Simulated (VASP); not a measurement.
# Sn2GeO3 (P4/mmm) in VASP: relaxation of cell and atoms with PBE

Aim: the relaxation of cell and atoms of Sn2GeO3 with PBE.

Program: VASP 6.6.1. These are calculated values, not measurements. Logs are shortened: lines on timing, memory, paths and dates and some standing lists are left out, and cuts for length are marked.

### Step 1. The cell of the first run

Symmetry: P4/mmm, No. 123, tetragonal system. The conventional cell has a = 4.753 Å, b = 4.753 Å, c = 4.584 Å, α = 90.00°, β = 90.00°, γ = 90.00°. Sn (site symmetry 4/mmm) has 2 Ge at 2.29 Å and 4 O at 2.38 Å within 3.0 Å. Within 3.0 Å of Sn (site symmetry 4/mmm) lie 2 O at 2.29 Å. Within 3.0 Å of Ge (site symmetry 4/mmm) lie 2 Sn at 2.29 Å. O (site symmetry 4/mmm) has 2 Sn at 2.29 Å and 4 O at 2.38 Å within 3.0 Å. Within 3.1 Å of O (site symmetry mmm) lie 2 Sn at 2.38 Å and 2 O at 2.38 Å.

The cell was generated, and may not be a known phase.

### Step 2. Relaxation of cell and atoms, PBE

Input file INCAR:

```
  PREC = Accurate
  ENCUT = 600
  EDIFF = 1E-7
  ISMEAR = 0
  SIGMA = 0.15
  LREAL = False
  LASPH = True
  NELM = 120
  ALGO = Normal
  ISIF = 3
  LWAVE = False
  LCHARG = False
  GGA = PE
  IBRION = 2
  NSW = 36
  EDIFFG = -0.08
  GGA_COMPAT = False
  NELMIN = 4
```

Input file KPOINTS:

```
Automatic mesh
0
Gamma
  3 3 3
```

Input file POSCAR:

```
Sn2GeO3
1.0
    4.7531963200      0.0000000000      0.0000000000
    0.0000000000      4.7531963200      0.0000000000
    0.0000000000      0.0000000000      4.5836992500
Sn Ge O
2 1 3
Direct
    0.5000000000      0.5000000000      0.5000000000
    0.0000000000      0.0000000000      0.0000000000
    0.5000000000      0.5000000000      0.0000000000
    0.0000000000      0.0000000000      0.5000000000
    0.0000000000      0.5000000000      0.5000000000
    0.5000000000      0.0000000000      0.5000000000
```

Potentials or basis: VASP PAW PBE potentials, release 64 (Sn_d, Ge_d, O).

The run is started by

```bash
cat potpaw_PBE.64/Sn_d/POTCAR potpaw_PBE.64/Ge_d/POTCAR potpaw_PBE.64/O/POTCAR > POTCAR
mpirun -np 1 vasp_std > vasp.out
```

OUTCAR:

```text
PREC = Accurate
   ENCUT = 600
   EDIFF = 1E-7
   ISMEAR = 0
   LREAL = False
   LASPH = True
   NELM = 120
   ISIF = 3
   GGA = PE
   IBRION = 2
   NSW = 36
   EDIFFG = -0.08
   NELMIN = 4

 ion  position               nearest neighbor table
   1  0.500  0.500  0.500-   3 2.29   3 2.29   6 2.38   5 2.38   6 2.38   5 2.38
   2  0.000  0.000  0.000-   4 2.29   4 2.29
   3  0.500  0.500  0.000-   1 2.29   1 2.29
   4  0.000  0.000  0.500-   2 2.29   2 2.29
   5  0.000  0.500  0.500-   1 2.38   1 2.38
   6  0.500  0.000  0.500-   1 2.38   1 2.38

  LATTYP: Found a simple tetragonal cell.
 ALAT       =     4.7531963200
 C/A-ratio  =     0.9643404020

  Lattice vectors:

 A1 = (   4.7531963200,   0.0000000000,   0.0000000000)
 A2 = (   0.0000000000,   4.7531963200,   0.0000000000)
 A3 = (   0.0000000000,   0.0000000000,   4.5836992500)

Analysis of symmetry for initial positions (statically):
=====================================================================
 Subroutine PRICEL returns:
 Original cell was already a primitive cell.

 Routine SETGRP: Setting up the symmetry group for a
 simple tetragonal supercell.

 Subroutine GETGRP returns: Found 16 space group operations
 (whereof 16 operations were pure point group operations)
 out of a pool of 16 trial point group operations.

The static configuration has the point symmetry D_4h.

Analysis of symmetry for dynamics (positions and initial velocities):
=====================================================================
 Subroutine PRICEL returns:
 Original cell was already a primitive cell.

 Routine SETGRP: Setting up the symmetry group for a
 simple tetragonal supercell.

 Subroutine GETGRP returns: Found 16 space group operations
 (whereof 16 operations were pure point group operations)
 out of a pool of 16 trial point group operations.

The dynamic configuration has the point symmetry D_4h.

 Subroutine INISYM returns: Found 16 space group operations
 (whereof 16 operations are pure point group operations),
 and found     1 'primitive' translations

----------------------------------------------------------------------------------------

                                     Primitive cell

  volume of cell :     103.5589

  direct lattice vectors                    reciprocal lattice vectors
     4.753196320  0.000000000  0.000000000     0.210384746  0.000000000  0.000000000
     0.000000000  4.753196320  0.000000000     0.000000000  0.210384746  0.000000000
     0.000000000  0.000000000  4.583699250     0.000000000  0.000000000  0.218164401

  length of vectors
     4.753196320  4.753196320  4.583699250     0.210384746  0.210384746  0.218164401

  position of ions in fractional coordinates (direct lattice)
     0.500000000  0.500000000  0.500000000
     0.000000000  0.000000000  0.000000000
     0.500000000  0.500000000  0.000000000
     0.000000000  0.000000000  0.500000000
     0.000000000  0.500000000  0.500000000
     0.500000000  0.000000000  0.500000000

  ion indices of the primitive-cell ions
   primitive index   ion index
                 1           1
                 2           2
                 3           3
                 4           4
                 5           5
                 6           6

----------------------------------------------------------------------------------------

 KPOINTS: Automatic mesh

Automatic generation of k-mesh.
 Grid dimensions read from file:
 generate k-points for:    3    3    3

 Generating k-lattice:

  Cartesian coordinates                     Fractional coordinates (reciprocal lattice)
     0.070128249  0.000000000  0.000000000     0.333333333  0.000000000  0.000000000
     0.000000000  0.070128249  0.000000000     0.000000000  0.333333333  0.000000000
     0.000000000  0.000000000  0.072721467     0.000000000  0.000000000  0.333333333

  Length of vectors
     0.070128249  0.070128249  0.072721467

  Shift w.r.t. Gamma in fractional coordinates (k-lattice)
     0.000000000  0.000000000  0.000000000

 Subroutine IBZKPT returns following result:
 ===========================================

 Found      6 irreducible k-points:

 Following reciprocal coordinates:
            Coordinates               Weight
  0.000000  0.000000  0.000000      1.000000
  0.333333  0.000000  0.000000      4.000000
  0.333333  0.333333  0.000000      4.000000
  0.000000  0.000000  0.333333      2.000000
  0.333333  0.000000  0.333333      8.000000
  0.333333  0.333333  0.333333      8.000000
   k-points           NKPTS =      6   k-points in BZ     NKDIM =      6   number of bands    NBANDS=     36
   number of dos      NEDOS =    301   number of ions     NIONS =      6
   total plane-waves  NPLWV =  64000
   dimension x,y,z NGX =    40 NGY =   40 NGZ =   40
   dimension x,y,z NGXF=    80 NGYF=   80 NGZF=   80
   ions per type =               2   1   3
   NGX,Y,Z   is equivalent  to a cutoff of  13.99, 13.99, 14.51 a.u.
   NGXF,Y,Z  is equivalent  to a cutoff of  27.98, 27.98, 29.02 a.u.
 SYSTEM =  unknown system
   PREC   = accura    normal or accurate (medium, high low for compatibility)
   ISTART =      0    job   : 0-new  1-cont  2-samecut
   ICHARG =      2    charge: 1-file 2-atom 10-const
   ISPIN  =      1    spin polarized calculation?
   LNONCOLLINEAR =      F non collinear calculations
   LSORBIT =      F    spin-orbit coupling
   LASPH  =      T    aspherical Exc in radial PAW
   ENCUT  =  600.0 eV  44.10 Ry    6.64 a.u.   9.49  9.49  9.15*2*pi/ulx,y,z
   NELM   =    120;   NELMIN=  4; NELMDL= -5     # of ELM steps
   EDIFF  = 0.1E-06   stopping-criterion for ELM
   LREAL  =      F    real-space projection
   EDIFFG = -.8E-01   stopping-criterion for IOM
   NSW    =     36    number of steps for IOM
   IBRION =      2    ionic relax: 0-MD 1-quasi-New 2-CG
   NFREE  =      1    steps in history (QN), initial steepest desc. (CG)
   ISIF   =      3    stress and relaxation
   ISYM   =      2    0-nonsym 1-usesym 2-fastsym
   POTIM  = 0.5000    time-step for ionic-motion
   TEBEG  =    0.0;   TEEND  =   0.0 temperature during run
   PSTRESS=    0.0 pullay stress
   NELECT =      60.0000    total number of electrons
   NUPDOWN=      -1.0000    fix difference up-down
   EMIN   =  10.00;   EMAX   =-10.00  energy-range for DOS
   EFERMI =   0.00;   METHOD = LEGACY
   ISMEAR =     0;   SIGMA  =   0.15  broadening in eV -4-tet -1-fermi 0-gaus
   EFERMI_NEDOS =   21; number of points for ismear=-14 and -15
   IALGO  =     38    algorithm
   IMIX   =      4    mixing-type and parameters
     AMIX     =   0.40;   BMIX     =  1.00
     AMIX_MAG =   1.60;   BMIX_MAG =  1.00
  volume/ion in A,a.u.               =      17.26       116.48
  Fermi-wavevector in a.u.,A,eV,Ry     =   1.364780  2.579061 25.342551  1.862625
  Thomas-Fermi vector in A             =   2.491066
   LORBIT       =      0    0 simple, 1 ext, 2 COOP (PROOUT), +10 PAW based schemes
   GGA     = PE    functional components
   LHFCALC =     F    Hartree Fock is set to
   AEXX    =    0.0000 exact exchange contribution
   IVDW    =     0    specifies the selected vdW correction
   LEPSILON=     F    determine dielectric tensor
   LRPA    =     F    only Hartree local field effects (RPA)
 conjugate gradient relaxation of ions
 non-spin polarized calculation
 Gauss-broadening in eV      SIGMA  =   0.15
  energy-cutoff  :      600.00
  volume of cell :      103.56
 maximum number of plane-waves:      3478
 NGX is ok and might be reduce to    40

--------------------------------------- Ionic step        1  -------------------------------------------

 number of electron      60.0000018 magnetization

 Free energy of the ion-electron system (eV)
  ---------------------------------------------------
  ext. energy  EPLUGINS =         0.00000000
  ---------------------------------------------------
  free energy    TOTEN  =       -24.93492465 eV

  energy without entropy =      -24.84412399  energy(sigma->0) =      -24.88952432

------------------------ aborting loop because EDIFF is reached ----------------------------------------

  FORCE on cell =-STRESS in cart. coord.  units (eV):
  Direction    XX          YY          ZZ          XY          YZ          ZX
  --------------------------------------------------------------------------------------
  -------------------------------------------------------------------------------------
  Total       -6.1681663     -6.1681663     16.1446592      0.0000000     -0.0000000      0.0000000
  in kB      -95.4287068    -95.4287068    249.7766553      0.0000000     -0.0000000      0.0000000
  external PRESSURE =      19.6397473 kB  Pullay stress =       0.0000000 kB

 VOLUME and BASIS-vectors are now :
 -----------------------------------------------------------------------------
  energy-cutoff  :      600.00
  volume of cell :      103.56
      direct lattice vectors                 reciprocal lattice vectors
     4.753196320  0.000000000  0.000000000     0.210384746  0.000000000  0.000000000
     0.000000000  4.753196320  0.000000000     0.000000000  0.210384746  0.000000000
     0.000000000  0.000000000  4.583699250     0.000000000  0.000000000  0.218164401

 POSITION                                       TOTAL-FORCE (eV/Angst)
 -----------------------------------------------------------------------------------
      2.37660      2.37660      2.29185         0.000000      0.000000      0.000000
      0.00000      0.00000      0.00000         0.000000      0.000000      0.000000
      2.37660      2.37660      0.00000         0.000000      0.000000      0.000000
      0.00000      0.00000      2.29185         0.000000      0.000000      0.000000
      0.00000      2.37660      2.29185         0.000000      0.000000      0.000000
      2.37660      0.00000      2.29185         0.000000      0.000000      0.000000
 -----------------------------------------------------------------------------------
    total drift:                               -0.000000     -0.000000     -0.000000
[... 110 lines left out ...]
 POSITION                                       TOTAL-FORCE (eV/Angst)
 -----------------------------------------------------------------------------------
      2.12734      2.12734      2.64018        -0.000000      0.000000      0.000000
      0.00000      4.25468      0.00000         0.000000     -0.000000      0.000000
      2.12734      2.12734     -0.00000        -0.000000      0.000000      0.000000
      0.00000      4.25468      2.64018         0.000000     -0.000000      0.000000
      0.00000      2.12734      2.64018         0.000000     -0.000000      0.000000
      2.12734      4.25468      2.64018         0.000000     -0.000000      0.000000
 -----------------------------------------------------------------------------------
    total drift:                               -0.000000     -0.000000     -0.000000

  FREE ENERGIE OF THE ION-ELECTRON SYSTEM (eV)
  ---------------------------------------------------
  free  energy   TOTEN  =       -26.6066883075 eV

  energy  without entropy=      -26.4854778038  energy(sigma->0) =      -26.54608306

--------------------------------------- Ionic step        5  -------------------------------------------

 number of electron      60.0000008 magnetization

 Free energy of the ion-electron system (eV)
  ---------------------------------------------------
  ext. energy  EPLUGINS =         0.00000000
  ---------------------------------------------------
  free energy    TOTEN  =       -26.61423950 eV

  energy without entropy =      -26.49114537  energy(sigma->0) =      -26.55269244

 E-fermi :   5.8806     XC(G=0): -10.6900

 val. band max:        5.8779403741   @ k =   0.3333   0.3333   0.3333
 cond. band min:       5.8851478973   @ k =   0.0000   0.0000   0.0000
 fundamental gap:      0.0072075232
 Fermi energy:         5.8805560177

 k-point     1 :       0.0000    0.0000    0.0000
  band No.  band energies     occupation
      1     -18.4224      2.00000
      2     -18.4108      2.00000
      3     -18.3721      2.00000
      4     -18.3436      2.00000
      5     -18.3436      2.00000
      6     -15.7468      2.00000
[... 28 lines left out ...]
     35      11.0147      0.00000
     36      12.2565      0.00000
[... 206 lines left out ...]
 VOLUME and BASIS-vectors are now :
 -----------------------------------------------------------------------------
  energy-cutoff  :      600.00
  volume of cell :       97.07
      direct lattice vectors                 reciprocal lattice vectors
     4.285107420  0.000000000 -0.000000000     0.233366378  0.000000000 -0.000000000
     0.000000000  4.285107420  0.000000000     0.000000000  0.233366378  0.000000000
     0.000000000 -0.000000000  5.286412292     0.000000000  0.000000000  0.189164209

 POSITION                                       TOTAL-FORCE (eV/Angst)
 -----------------------------------------------------------------------------------
      2.14255      2.14255      2.64321        -0.000000      0.000000      0.000000
      0.00000      0.00000      0.00000         0.000000     -0.000000      0.000000
      2.14255      2.14255     -0.00000        -0.000000      0.000000      0.000000
      0.00000     -0.00000      2.64321         0.000000     -0.000000      0.000000
      0.00000      2.14255      2.64321         0.000000     -0.000000      0.000000
      2.14255     -0.00000      2.64321         0.000000     -0.000000      0.000000
 -----------------------------------------------------------------------------------
    total drift:                               -0.000000     -0.000000     -0.000000

  FREE ENERGIE OF THE ION-ELECTRON SYSTEM (eV)
  ---------------------------------------------------
  free  energy   TOTEN  =       -26.6142395036 eV

  energy  without entropy=      -26.4911453718  energy(sigma->0) =      -26.55269244

 reached required accuracy - stopping structural energy minimisation
```

It took 4.9 min on 1 thread of Intel Xeon 8481C, shared host; peak memory 0.26 GiB.

What came out:

```
Free energy                           : -26.6142 eV
Relaxed volume                        : 16.18 Å³/atom
Relaxed cell                          : a = 4.285 Å, b = 4.285 Å, c = 5.286 Å, α = 90.00°, β = 90.00°, γ = 90.00°
Space group after relaxing (to 0.1 Å) : P4/mmm (No. 123)
Energy gained by relaxing             : 279.9 meV/atom
Ionic steps                           : 5
Pressure after relaxing               : -0.1 GPa
Band gap on the k mesh                : zero (bands 30 and 31 overlap by 0.26 eV)
```

Step by step:
| step | energy change (eV) | largest force (eV/Å) | pressure (GPa) | volume (Å³) |
| --- | --- | --- | --- | --- |
| 1 | 0.0000 | 0.0000 | 1.96 | 103.56 |
| 2 | -1.4067 | 0.0000 | -5.96 | 105.68 |
| 3 | -1.4683 | 0.0000 | -6.26 | 105.90 |
| 4 | -1.6718 | 0.0000 | 1.43 | 95.59 |
| 5 | -1.6793 | 0.0000 | -0.12 | 97.07 |

Final structure:
```cif
data_structure
_symmetry_space_group_name_H-M 'P 1'
_symmetry_Int_Tables_number 1
_cell_length_a 4.2851
_cell_length_b 4.2851
_cell_length_c 5.2864
_cell_angle_alpha 90.000
_cell_angle_beta 90.000
_cell_angle_gamma 90.000
_cell_volume 97.07
loop_
_atom_site_label
_atom_site_type_symbol
_atom_site_fract_x
_atom_site_fract_y
_atom_site_fract_z
_atom_site_occupancy
Sn1 Sn 0.50000 0.50000 0.50000 1
Sn2 Sn 0.00000 0.00000 0.00000 1
Ge1 Ge 0.50000 0.50000 0.00000 1
O1 O 0.00000 0.00000 0.50000 1
O2 O 0.00000 0.50000 0.50000 1
O3 O 0.50000 0.00000 0.50000 1
```

Caveat: the k points lie up to 0.49 Å⁻¹ apart in the final cell; a cell axis changed by over 15 % at a fixed basis, so the end point is rough; spin-orbit coupling is left out, which moves the levels of the heavy elements.
